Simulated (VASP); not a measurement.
# GeN in VASP: a series of runs

The runs below take GeN through single point, with PBE.

Everything below comes from runs of VASP 6.6.1. Logs are shortened: lines on timing, memory, paths and dates and some standing lists are left out, and cuts for length are marked.

## (1) The cell of the first run

The typed cell holds 8 atoms: a = 5.581 Å, b = 3.025 Å, c = 5.219 Å, α = 90.00°, β = 90.00°, γ = 90.00°.

The cell was generated, and may not be a known phase.

## (2) Single point, PBE

Contents of INCAR:

```
ALGO = Normal
EDIFF = 1E-6
ENCUT = 600
GGA = PE
GGA_COMPAT = F
ISIF = 2
ISMEAR = 0
LASPH = T
LCHARG = F
LREAL = F
LWAVE = F
NBANDS = 48
NELM = 120
PREC = Accurate
SIGMA = 0.2
```

Contents of KPOINTS:

```
k-points
0
Gamma
  3 5 3
```

Contents of POSCAR:

```
GeN
1.0
    5.5814144707      0.0000000000      0.0000000000
    0.0000000000      3.0251592072      0.0000000000
    0.0000000000      0.0000000000      5.2194850862
Ge N
4 4
Direct
    0.7503890978      0.2500000000      0.5823311709
    0.2496109022      0.7500000000      0.4176688291
    0.2503890978      0.2500000000      0.9176688291
    0.7496109022      0.7500000000      0.0823311709
    0.4999379928      0.2500000000      0.2498573934
    0.5000620072      0.7500000000      0.7501426066
    0.9999379928      0.2500000000      0.2501426066
    0.0000620072      0.7500000000      0.7498573934
```

Potentials or basis: VASP PAW PBE potentials, release 64 (Ge_d, N).

Command:

```console
cat potpaw_PBE.64/Ge_d/POTCAR potpaw_PBE.64/N/POTCAR > POTCAR
mpirun -np 1 vasp_std > vasp.out
```

OUTCAR:

```text
EDIFF = 1E-6
   ENCUT = 600
   GGA = PE
   ISIF = 2
   ISMEAR = 0
   LASPH = T
   LREAL = F
   NELM = 120
   PREC = Accurate

 ion  position               nearest neighbor table
   1  0.750  0.250  0.582-   7 2.22   5 2.23   8 2.23   8 2.23   6 2.24   6 2.24
   2  0.250  0.750  0.418-   8 2.22   6 2.23   7 2.23   7 2.23   5 2.24   5 2.24
   3  0.250  0.250  0.918-   5 2.22   7 2.23   6 2.23   6 2.23   8 2.24   8 2.24
   4  0.750  0.750  0.082-   6 2.22   8 2.23   5 2.23   5 2.23   7 2.24   7 2.24
   5  0.500  0.250  0.250-   3 2.22   1 2.23   4 2.23   4 2.23   2 2.24   2 2.24
   6  0.500  0.750  0.750-   4 2.22   2 2.23   3 2.23   3 2.23   1 2.24   1 2.24
   7  1.000  0.250  0.250-   1 2.22   3 2.23   2 2.23   2 2.23   4 2.24   4 2.24
   8  0.000  0.750  0.750-   2 2.22   4 2.23   1 2.23   1 2.23   3 2.24   3 2.24

  LATTYP: Found a simple orthorhombic cell.
 ALAT       =     3.0251592072
 B/A-ratio  =     1.7253588088
 C/A-ratio  =     1.8449985896

  Lattice vectors:

 A1 = (   0.0000000000,   3.0251592072,   0.0000000000)
 A2 = (   0.0000000000,   0.0000000000,   5.2194850862)
 A3 = (   5.5814144707,   0.0000000000,   0.0000000000)

Analysis of symmetry for initial positions (statically):
=====================================================================
 Subroutine PRICEL returns:
 Original cell was already a primitive cell.

 Routine SETGRP: Setting up the symmetry group for a
 simple orthorhombic supercell.

 Subroutine GETGRP returns: Found  8 space group operations
 (whereof  2 operations were pure point group operations)
 out of a pool of  8 trial point group operations.

The static configuration has the point symmetry S_2 .
 The point group associated with its full space group is D_2h.

Analysis of symmetry for dynamics (positions and initial velocities):
=====================================================================
 Subroutine PRICEL returns:
 Original cell was already a primitive cell.

 Routine SETGRP: Setting up the symmetry group for a
 simple orthorhombic supercell.

 Subroutine GETGRP returns: Found  8 space group operations
 (whereof  2 operations were pure point group operations)
 out of a pool of  8 trial point group operations.

The dynamic configuration has the point symmetry S_2 .
 The point group associated with its full space group is D_2h.

 Subroutine INISYM returns: Found  8 space group operations
 (whereof  2 operations are pure point group operations),
 and found     1 'primitive' translations

[... 101 lines left out ...]
   POTIM  = 0.5000    time-step for ionic-motion
   TEBEG  =    0.0;   TEEND  =   0.0 temperature during run
   PSTRESS=    0.0 pullay stress
   NELECT =      76.0000    total number of electrons
   NUPDOWN=      -1.0000    fix difference up-down
   EMIN   =  10.00;   EMAX   =-10.00  energy-range for DOS
   EFERMI =   0.00;   METHOD = LEGACY
   ISMEAR =     0;   SIGMA  =   0.20  broadening in eV -4-tet -1-fermi 0-gaus
   EFERMI_NEDOS =   21; number of points for ismear=-14 and -15
   IALGO  =     38    algorithm
   IMIX   =      4    mixing-type and parameters
     AMIX     =   0.40;   BMIX     =  1.00
     AMIX_MAG =   1.60;   BMIX_MAG =  1.00
  volume/ion in A,a.u.               =      11.02        74.34
  Fermi-wavevector in a.u.,A,eV,Ry     =   1.558258  2.944680 33.037222  2.428167
  Thomas-Fermi vector in A             =   2.661789
   LORBIT       =      0    0 simple, 1 ext, 2 COOP (PROOUT), +10 PAW based schemes
   GGA     = PE    functional components
   LHFCALC =     F    Hartree Fock is set to
   AEXX    =    0.0000 exact exchange contribution
   IVDW    =     0    specifies the selected vdW correction
   LEPSILON=     F    determine dielectric tensor
   LRPA    =     F    only Hartree local field effects (RPA)
 non-spin polarized calculation
 Gauss-broadening in eV      SIGMA  =   0.20
  energy-cutoff  :      600.00
  volume of cell :       88.13
 maximum number of plane-waves:      2955
 NGX is ok and might be reduce to    48

 number of electron      76.0000001 magnetization

 Free energy of the ion-electron system (eV)
  ---------------------------------------------------
  ext. energy  EPLUGINS =         0.00000000
  ---------------------------------------------------
  free energy    TOTEN  =       -45.11306474 eV

  energy without entropy =      -45.07668623  energy(sigma->0) =      -45.09487548

 E-fermi :   8.7432     XC(G=0): -12.4473

 val. band max:        8.6528476511   @ k =   0.0000   0.4000   0.3333
 cond. band min:       8.7975008362   @ k =   0.0000   0.2000   0.3333
 fundamental gap:      0.1446531851
 Fermi energy:         8.7431904043

 k-point     1 :       0.0000    0.0000    0.0000
  band No.  band energies     occupation
      1     -16.7333      2.00000
      2     -16.7207      2.00000
      3     -16.7072      2.00000
      4     -16.6865      2.00000
      5     -16.6847      2.00000
      6     -16.6776      2.00000
[... 601 lines left out ...]
     47      15.3756      0.00000
     48      15.5599      0.00000

------------------------ aborting loop because EDIFF is reached ----------------------------------------

  FORCE on cell =-STRESS in cart. coord.  units (eV):
  Direction    XX          YY          ZZ          XY          YZ          ZX
  --------------------------------------------------------------------------------------
  -------------------------------------------------------------------------------------
  Total        0.1705351      0.0908385      0.0143931      0.0000000     -0.0000000      0.0000000
  in kB        3.1003039      1.6514299      0.2616646      0.0000000     -0.0000000      0.0000000
  external PRESSURE =       1.6711328 kB  Pullay stress =       0.0000000 kB

 VOLUME and BASIS-vectors are now :
 -----------------------------------------------------------------------------
  energy-cutoff  :      600.00
  volume of cell :       88.13
      direct lattice vectors                 reciprocal lattice vectors
     5.581414471  0.000000000  0.000000000     0.179166053  0.000000000  0.000000000
     0.000000000  3.025159207  0.000000000     0.000000000  0.330561115  0.000000000
     0.000000000  0.000000000  5.219485086     0.000000000  0.000000000  0.191589780

 POSITION                                       TOTAL-FORCE (eV/Angst)
 -----------------------------------------------------------------------------------
      4.18823      0.75629      3.03947        -0.000602     -0.000000     -0.003613
      1.39318      2.26887      2.18002         0.000602     -0.000000      0.003613
      1.39753      0.75629      4.78976        -0.000602      0.000000      0.003613
      4.18389      2.26887      0.42973         0.000602     -0.000000     -0.003613
      2.79036      0.75629      1.30413         0.004674     -0.000000     -0.002611
      2.79105      2.26887      3.91536        -0.004674     -0.000000      0.002611
      5.58107      0.75629      1.30562         0.004674     -0.000000      0.002611
      0.00035      2.26887      3.91387        -0.004674      0.000000     -0.002611
 -----------------------------------------------------------------------------------
    total drift:                               -0.000000     -0.000000      0.000000

  FREE ENERGIE OF THE ION-ELECTRON SYSTEM (eV)
  ---------------------------------------------------
  free  energy   TOTEN  =       -45.1130647358 eV

  energy  without entropy=      -45.0766862328  energy(sigma->0) =      -45.09487548
```

stdout:

```text
POSCAR found type information on POSCAR GeN
 POSCAR found :  2 types and       8 ions
 scaLAPACK will be used
 LDA part: xc-table for (Slater+PW92), standard interpolation
 POSCAR, INCAR and KPOINTS ok, starting setup
 FFT: planning ... GRIDC
 FFT: planning ... GRID_SOFT
 FFT: planning ... GRID
 WAVECAR not read
 entering main loop
```

Run time: 72 s. Hardware: 1 thread of Intel Xeon 8481C, shared host; peak memory 0.22 GiB.

Results:

```yaml
Free_energy: -45.1131 eV
Pressure: 0.2 GPa
Largest_force: 0.005 eV/Å
Band_gap_on_the_k_mesh: zero (bands 38 and 39 overlap by 2.10 eV)
```

Forces in eV/Å, atoms in the order of the input:
```
Ge  -0.001  0.000 -0.004
Ge   0.001  0.000  0.004
Ge  -0.001  0.000  0.004
Ge   0.001  0.000 -0.004
N    0.005  0.000 -0.003
N   -0.005  0.000  0.003
N    0.005  0.000  0.003
N   -0.005  0.000 -0.003
```

Caveat: the k points lie up to 0.42 Å⁻¹ apart, too coarse for converged energies and pressures of a metal.

(Part 1 of 2 ends here.)

The gap in the log of VASP goes by the Fermi energy; the results here count the filled bands.